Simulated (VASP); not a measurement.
Here is a VASP 6.6.1 calculation.

INCAR

```
SYSTEM = Al5Cu3
ALGO = Normal ; EDIFF = 1E-6
ENCUT = 600 ; GGA = PE
GGA_COMPAT = .False. ; ISIF = 2
ISMEAR = 0 ; LASPH = .True.
LCHARG = .False. ; LREAL = .False.
LWAVE = .False. ; NBANDS = 34
NELM = 120 ; PREC = Accurate
SIGMA = 0.2
```

File KPOINTS:

```
k-points
0
Gamma
  4 4 4
  0 0 0
```

Contents of POSCAR:

```
Al5Cu3
1.0
   -3.0792214989      3.0792214989      3.0792214989
    3.0792214989     -3.0792214989      3.0792214989
    3.0792214989      3.0792214989     -3.0792214989
Al Cu
5 3
Direct
    0.5000000000      0.5000000000      0.5000000000
    0.0000000000      0.0000000000      0.5000000000
    0.0000000000      0.5000000000      0.0000000000
    0.5000000000      0.0000000000      0.0000000000
    0.0000000000      0.0000000000      0.0000000000
    0.0000000000      0.5000000000      0.5000000000
    0.5000000000      0.0000000000      0.5000000000
    0.5000000000      0.5000000000      0.0000000000
```

Potentials or basis: VASP PAW PBE potentials, release 64 (Al, Cu).

Command:

```bash
$ cat potpaw_PBE.64/Al/POTCAR potpaw_PBE.64/Cu/POTCAR > POTCAR
$ mpirun -np 1 vasp_std > vasp.out
```

Question: Predict the band gap on the k mesh.

Answer: Zero (bands 24 and 25 overlap by 2.20 eV).

Question: Predict the pressure.

Answer: -0.1 GPa.

Caveat: the k points lie up to 0.36 Å⁻¹ apart, too coarse for converged energies and pressures of a metal.

Run time: the PBE single point behind this (8 atoms in its input) took 64 s of wall time on one MPI rank of Intel Xeon (Emerald Rapids). The host was shared with other jobs, which can slow a run.
